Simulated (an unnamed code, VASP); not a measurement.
**One calculation of HC10, two programs**

```
C H
1.0
     8.54367    0.00000    0.00000
    -2.13592    8.61105    0.00000
     0.00000    0.00000   22.77880
C H
20 2
Direct
  0.07821 0.97949 0.17560
  0.57821 0.97949 0.17560
  0.41154 0.97949 0.17560
  0.91154 0.97949 0.17560
  0.32308 0.95898 0.22918
  0.82308 0.95898 0.22918
  0.15641 0.95898 0.22918
  0.65641 0.95898 0.22918
  0.06690 0.93838 0.28268
  0.56690 0.93838 0.28268
  0.40229 0.93838 0.28268
  0.90229 0.93838 0.28268
  0.31111 0.91767 0.33642
  0.81111 0.91767 0.33642
  0.14772 0.91767 0.33642
  0.64772 0.91767 0.33642
  0.04737 0.89880 0.38539
  0.54737 0.89880 0.38539
  0.40203 0.89879 0.38539
  0.90203 0.89879 0.38539
  0.23992 0.23213 0.44729
  0.32770 0.23213 0.44729
```

Alike in both runs: task single point; functional PBE; k mesh 4 × 3 × 1; occupations gaussian, width 0.1 eV; no spin polarisation.

|  | VASP | unnamed code |
| --- | --- | --- |
| version | VASP 6.6.1 | unnamed code |
| potentials or method | VASP PAW PBE potentials, release 64 (C, H) | scalar-relativistic, plane waves, PAW |
| plane-wave cutoff (eV) | 520 | 420 |
| valence electrons in the cell | 82 | 82 |

```tsv
	VASP	unnamed code	unnamed code less VASP
gap on the k mesh at the Fermi level (eV)	0.26	0.26	+0.001
least direct gap on the mesh (eV)	0.36	0.36	-0.007
rms of the force components (eV/Å)	1.730	1.737	+0.0074
```

Atom by atom the forces differ by 0.025 eV/Å (rms over components). The functional is the same, so the differences come from potentials, cutoffs and numerics.

How long it took:

|  | VASP | unnamed code |
| --- | --- | --- |
| wall time | not given | 85 s |
| run on | 1 core | 2 threads |
| processor | Intel Xeon 8259CL | Arm Neoverse N1 |
| launch command | `mpirun -np 1 vasp_std > vasp.out` | `dft run input.yaml --threads 2 --pin off --max-ram 6144MiB --backend cpu --events-out ev --progress --plain --runs-dir out` |

Each time is that of a single run on a host shared with other jobs, which can slow it. A run may also have computed things that aren't shown. The unnamed code was a development build. These times show the scale of the cost.
